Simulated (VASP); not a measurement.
# SiC (P6_3mc) in VASP: notebook, part 2 of 2

VASP 6.6.1. Earlier steps stand in the parts before.

**6. Single point, LDA**

This run uses another cell than the first one, of 10.34 Å³/atom.

INCAR

```
PREC = Accurate ; ENCUT = 600
EDIFF = 1E-6 ; ISMEAR = 0
SIGMA = 0.1 ; LREAL = False
LASPH = True ; NELM = 120
ALGO = Normal ; ISIF = 2
LWAVE = False ; LCHARG = False
GGA = CA ; NBANDS = 16
GGA_COMPAT = False
```

KPOINTS

```
regular mesh
0
Gamma
  6 6 4
```

POSCAR

```
SiC
1.0
    3.0760000000      0.0000000000      0.0000000000
   -1.5380000000      2.6638941420      0.0000000000
    0.0000000000      0.0000000000      5.0480000000
Si C
2 2
Direct
    0.3333333333      0.6666666667      0.0000000000
    0.6666666667      0.3333333333      0.5000000000
    0.3333333333      0.6666666667      0.3850000000
    0.6666666667      0.3333333333      0.8850000000
```

Potentials or basis: VASP PAW LDA potentials, release 64 (Si, C).

Run with:

```bash
$ cat potpaw_LDA.64/Si/POTCAR potpaw_LDA.64/C/POTCAR > POTCAR
$ mpirun -np 1 vasp_std > vasp.out
```

OUTCAR:

```text
PREC = Accurate
   ENCUT = 600
   EDIFF = 1E-6
   ISMEAR = 0
   LREAL = False
   LASPH = True
   NELM = 120
   ISIF = 2
   GGA = CA

 ion  position               nearest neighbor table
   1  0.333  0.667  0.000-   4 1.87   4 1.87   4 1.87   3 1.94   2 3.09   2 3.09   2 3.09   2 3.09
                             2 3.09   2 3.09
   2  0.667  0.333  0.500-   3 1.87   3 1.87   3 1.87   4 1.94   1 3.09   1 3.09   1 3.09   1 3.09
                             1 3.09   1 3.09
   3  0.333  0.667  0.385-   2 1.87   2 1.87   2 1.87   1 1.94
   4  0.667  0.333  0.885-   1 1.87   1 1.87   1 1.87   2 1.94

  LATTYP: Found a hexagonal cell.
 ALAT       =     3.0760000000
 C/A-ratio  =     1.6410923277

  Lattice vectors:

 A1 = (   3.0760000000,   0.0000000000,   0.0000000000)
 A2 = (  -1.5380000000,   2.6638941420,   0.0000000000)
 A3 = (   0.0000000000,   0.0000000000,   5.0480000000)

Analysis of symmetry for initial positions (statically):
=====================================================================
 Subroutine PRICEL returns:
 Original cell was already a primitive cell.

 Routine SETGRP: Setting up the symmetry group for a
 hexagonal supercell.

 Subroutine GETGRP returns: Found 12 space group operations
 (whereof  6 operations were pure point group operations)
 out of a pool of 24 trial point group operations.

The static configuration has the point symmetry C_3v.
 The point group associated with its full space group is C_6v.

Analysis of symmetry for dynamics (positions and initial velocities):
=====================================================================
 Subroutine PRICEL returns:
 Original cell was already a primitive cell.

 Routine SETGRP: Setting up the symmetry group for a
 hexagonal supercell.

 Subroutine GETGRP returns: Found 12 space group operations
 (whereof  6 operations were pure point group operations)
 out of a pool of 24 trial point group operations.

The dynamic configuration has the point symmetry C_3v.
 The point group associated with its full space group is C_6v.

 Subroutine INISYM returns: Found 12 space group operations
 (whereof  6 operations are pure point group operations),
 and found     1 'primitive' translations

----------------------------------------------------------------------------------------

                                     Primitive cell

  volume of cell :      41.3640

  direct lattice vectors                    reciprocal lattice vectors
     3.076000000  0.000000000  0.000000000     0.325097529  0.187695146  0.000000000
    -1.538000000  2.663894142  0.000000000     0.000000000  0.375390292  0.000000000
     0.000000000  0.000000000  5.048000000     0.000000000  0.000000000  0.198098257

  length of vectors
     3.076000000  3.076000000  5.048000000     0.375390292  0.375390292  0.198098257

  position of ions in fractional coordinates (direct lattice)
     0.333333333  0.666666667  0.000000000
     0.666666667  0.333333333  0.500000000
     0.333333333  0.666666667  0.385000000
     0.666666667  0.333333333  0.885000000

  ion indices of the primitive-cell ions
   primitive index   ion index
                 1           1
                 2           2
                 3           3
[... 27 lines left out ...]

 Following reciprocal coordinates:
            Coordinates               Weight
  0.000000  0.000000  0.000000      1.000000
  0.166667  0.000000  0.000000      6.000000
  0.333333 -0.000000  0.000000      6.000000
  0.500000 -0.000000  0.000000      3.000000
  0.166667  0.166667  0.000000      6.000000
  0.333333  0.166667  0.000000     12.000000
[... 13 lines left out ...]
  0.333333  0.166667  0.500000     12.000000
  0.333333  0.333333  0.500000      2.000000
   k-points           NKPTS =     21   k-points in BZ     NKDIM =     21   number of bands    NBANDS=     16
   number of dos      NEDOS =    301   number of ions     NIONS =      4
   total plane-waves  NPLWV =  31360
   dimension x,y,z NGX =    28 NGY =   28 NGZ =   40
   dimension x,y,z NGXF=    56 NGYF=   56 NGZF=   80
   ions per type =               2   2
   NGX,Y,Z   is equivalent  to a cutoff of  15.13, 15.13, 13.17 a.u.
   NGXF,Y,Z  is equivalent  to a cutoff of  30.27, 30.27, 26.35 a.u.
 SYSTEM =  unknown system
   PREC   = accura    normal or accurate (medium, high low for compatibility)
   ISTART =      0    job   : 0-new  1-cont  2-samecut
   ICHARG =      2    charge: 1-file 2-atom 10-const
   ISPIN  =      1    spin polarized calculation?
   LNONCOLLINEAR =      F non collinear calculations
   LSORBIT =      F    spin-orbit coupling
   LASPH  =      T    aspherical Exc in radial PAW
   ENCUT  =  600.0 eV  44.10 Ry    6.64 a.u.   6.14  6.14 10.08*2*pi/ulx,y,z
   NELM   =    120;   NELMIN=  2; NELMDL= -5     # of ELM steps
   EDIFF  = 0.1E-05   stopping-criterion for ELM
   LREAL  =      F    real-space projection
   EDIFFG = 0.1E-04   stopping-criterion for IOM
   NSW    =      0    number of steps for IOM
   IBRION =     -1    ionic relax: 0-MD 1-quasi-New 2-CG
   NFREE  =      0    steps in history (QN), initial steepest desc. (CG)
   ISIF   =      2    stress and relaxation
   ISYM   =      2    0-nonsym 1-usesym 2-fastsym
   POTIM  = 0.5000    time-step for ionic-motion
   TEBEG  =    0.0;   TEEND  =   0.0 temperature during run
   PSTRESS=    0.0 pullay stress
   NELECT =      16.0000    total number of electrons
   NUPDOWN=      -1.0000    fix difference up-down
   EMIN   =  10.00;   EMAX   =-10.00  energy-range for DOS
   EFERMI =   0.00;   METHOD = LEGACY
   ISMEAR =     0;   SIGMA  =   0.10  broadening in eV -4-tet -1-fermi 0-gaus
   EFERMI_NEDOS =   21; number of points for ismear=-14 and -15
   IALGO  =     38    algorithm
   IMIX   =      4    mixing-type and parameters
     AMIX     =   0.40;   BMIX     =  1.00
     AMIX_MAG =   1.60;   BMIX_MAG =  1.00
  volume/ion in A,a.u.               =      10.34        69.78
  Fermi-wavevector in a.u.,A,eV,Ry     =   1.192817  2.254098 19.358549  1.422813
  Thomas-Fermi vector in A             =   2.328847
   LORBIT       =      0    0 simple, 1 ext, 2 COOP (PROOUT), +10 PAW based schemes
   GGA     = CA    functional components
   LHFCALC =     F    Hartree Fock is set to
   AEXX    =    0.0000 exact exchange contribution
   IVDW    =     0    specifies the selected vdW correction
   LEPSILON=     F    determine dielectric tensor
   LRPA    =     F    only Hartree local field effects (RPA)
 non-spin polarized calculation
 Gauss-broadening in eV      SIGMA  =   0.10
  energy-cutoff  :      600.00
  volume of cell :       41.36
 maximum number of plane-waves:      1404
 NGX is ok and might be reduce to    28

 number of electron      16.0000001 magnetization

 Free energy of the ion-electron system (eV)
  ---------------------------------------------------
  ext. energy  EPLUGINS =         0.00000000
  ---------------------------------------------------
  free energy    TOTEN  =       -33.22653665 eV

  energy without entropy =      -33.22653665  energy(sigma->0) =      -33.22653665

 E-fermi :   8.8070     XC(G=0): -11.5489

 val. band max:        8.3618192158   @ k =   0.0000   0.0000   0.0000
 cond. band min:      10.5573180428   @ k =   0.3333   0.3333   0.0000
 fundamental gap:      2.1954988271
 Fermi energy:         8.8070493356

 k-point     1 :       0.0000    0.0000    0.0000
  band No.  band energies     occupation
      1      -7.2714      2.00000
      2      -3.7188      2.00000
      3      -0.3506      2.00000
      4       6.8101      2.00000
      5       6.8101      2.00000
      6       8.0898      2.00000
[... 376 lines left out ...]
      3       0.4186      2.00000
      4       0.4186      2.00000
      5       2.4729      2.00000
      6       2.4729      2.00000
[... 8 lines left out ...]
     15      19.6446      0.00000
     16      19.6446      0.00000

------------------------ aborting loop because EDIFF is reached ----------------------------------------

  FORCE on cell =-STRESS in cart. coord.  units (eV):
  Direction    XX          YY          ZZ          XY          YZ          ZX
  --------------------------------------------------------------------------------------
  -------------------------------------------------------------------------------------
  Total       -0.5911869     -0.5911869     -1.7269317      0.0000000     -0.0000000      0.0000000
  in kB      -22.8988000    -22.8988000    -66.8902952      0.0000000     -0.0000000      0.0000000
  external PRESSURE =     -37.5626317 kB  Pullay stress =       0.0000000 kB

 VOLUME and BASIS-vectors are now :
 -----------------------------------------------------------------------------
  energy-cutoff  :      600.00
  volume of cell :       41.36
      direct lattice vectors                 reciprocal lattice vectors
     3.076000000  0.000000000  0.000000000     0.325097529  0.187695146  0.000000000
    -1.538000000  2.663894142  0.000000000     0.000000000  0.375390292  0.000000000
     0.000000000  0.000000000  5.048000000     0.000000000  0.000000000  0.198098257

 POSITION                                       TOTAL-FORCE (eV/Angst)
 -----------------------------------------------------------------------------------
     -0.00000      1.77593      0.00000         0.000000      0.000000      0.726912
      1.53800      0.88796      2.52400        -0.000000     -0.000000      0.726912
     -0.00000      1.77593      1.94348         0.000000      0.000000     -0.726912
      1.53800      0.88796      4.46748         0.000000      0.000000     -0.726912
 -----------------------------------------------------------------------------------
    total drift:                               -0.000000      0.000000     -0.000186

  FREE ENERGIE OF THE ION-ELECTRON SYSTEM (eV)
  ---------------------------------------------------
  free  energy   TOTEN  =       -33.2265366506 eV

  energy  without entropy=      -33.2265366506  energy(sigma->0) =      -33.22653665
```

OSZICAR:

```text
N       E                     dE             d eps       ncg     rms          rms(c)
DAV:   1     0.274117181490E+02    0.27412E+02   -0.77421E+03   672   0.997E+02
DAV:   2    -0.344605332593E+02   -0.61872E+02   -0.55398E+02   944   0.170E+02
DAV:   3    -0.373149359021E+02   -0.28544E+01   -0.28370E+01   904   0.327E+01
DAV:   4    -0.373381628951E+02   -0.23227E-01   -0.23223E-01   776   0.367E+00
DAV:   5    -0.373383998079E+02   -0.23691E-03   -0.23691E-03   896   0.350E-01    0.129E+01
DAV:   6    -0.333750581458E+02    0.39633E+01   -0.70814E+00   848   0.164E+01    0.589E+00
DAV:   7    -0.332725969257E+02    0.10246E+00   -0.11801E+00   944   0.637E+00    0.244E+00
DAV:   8    -0.332322213174E+02    0.40376E-01   -0.62386E-02   760   0.151E+00    0.699E-01
DAV:   9    -0.332264605226E+02    0.57608E-02   -0.80065E-03   856   0.615E-01    0.113E-01
DAV:  10    -0.332265314472E+02   -0.70925E-04   -0.61879E-04   792   0.153E-01    0.628E-02
DAV:  11    -0.332265375465E+02   -0.60993E-05   -0.21994E-05   912   0.343E-02    0.164E-02
DAV:  12    -0.332265366506E+02    0.89587E-06   -0.54994E-06   856   0.145E-02
   1 F= -.33226537E+02 E0= -.33226537E+02  d E =-.963938E-12
```

Run time: 13 s. Hardware: 1 thread of Intel Xeon 8481C, shared host; peak memory 0.15 GiB.

Results:

- Free energy: -33.2265 eV
- Pressure: -3.8 GPa
- Largest force: 0.727 eV/Å
- Band gap on the k mesh: 2.20 eV (least direct gap 3.97 eV)

Forces in eV/Å, atoms in the order of the input:
```
Si   0.000  0.000  0.727
Si   0.000  0.000  0.727
C    0.000  0.000 -0.727
C    0.000  0.000 -0.727
```

Levels at points of the mesh, in eV from the valence-band top:
| k point | band 4 | band 5 | band 6 | band 7 | band 8 | band 9 | band 10 | band 11 | band 12 | band 13 |
| --- | --- | --- | --- | --- | --- | --- | --- | --- | --- | --- |
| (0.00, 0.00, 0.00) | -1.55 | -1.55 | -0.27 | -0.27 | 0.00 | 4.58 | 6.04 | 6.39 | 6.39 | 7.46 |
| (0.50, 0.00, 0.00) | -6.53 | -5.44 | -3.54 | -3.29 | -1.48 | 2.49 | 4.11 | 6.67 | 7.11 | 9.57 |
| (0.00, 0.00, 0.50) | -4.43 | -0.96 | -0.96 | -0.96 | -0.96 | 5.65 | 5.65 | 7.07 | 7.07 | 7.07 |
| (0.50, 0.00, 0.50) | -8.47 | -2.69 | -2.69 | -2.34 | -2.34 | 3.09 | 3.09 | 4.89 | 4.89 | 10.27 |

Caveat: the cell stands under tension.

**7. Summary**

| task | cell | k mesh | smearing | gap on the mesh (eV) | pressure (GPa) | relaxed volume (Å³/atom) | largest force (eV/Å) |
| --- | --- | --- | --- | --- | --- | --- | --- |
| single point | a = 3.056, b = 3.056, c = 5.016 Å, angles 90.0, 90.0, 120.0°, 4 atoms, atomic positions A | 12 × 12 × 6 | gaussian 0.01 eV | 2.12 | 0.2 | - | - |
| relaxation of cell and atoms | relaxed from a = 3.076, b = 3.076, c = 5.048 Å, angles 90.0, 90.0, 120.0°, 4 atoms, atomic positions B | 9 × 9 × 4 | gaussian 0.1 eV | 2.10 | 0.2 | 10.15 | 0.01 |
| single point | a = 3.057, b = 3.057, c = 5.015 Å, angles 90.0, 90.0, 120.0°, 4 atoms, atomic positions A | 9 × 9 × 4 | gaussian 0.1 eV | 2.12 | 0.2 | - | - |
| relaxation of cell and atoms | relaxed from a = 3.056, b = 3.056, c = 5.016 Å, angles 90.0, 90.0, 120.0°, 4 atoms, atomic positions A | 12 × 12 × 6 | gaussian 0.01 eV | 2.12 | 0.0 | 10.16 | - |
| single point | a = 3.076, b = 3.076, c = 5.048 Å, angles 90.0, 90.0, 120.0°, 4 atoms, atomic positions B | 6 × 6 × 4 | gaussian 0.1 eV | 2.20 | -3.8 | - | 0.73 |

Alike in all rows: level LDA; potentials or basis VASP PAW LDA potentials, release 64 (Si, C); no spin polarisation; cutoff (eV) 600.

Caveats: the cell stands under tension (at least some runs).

Absolute energies hang on the potentials; compare differences alone.
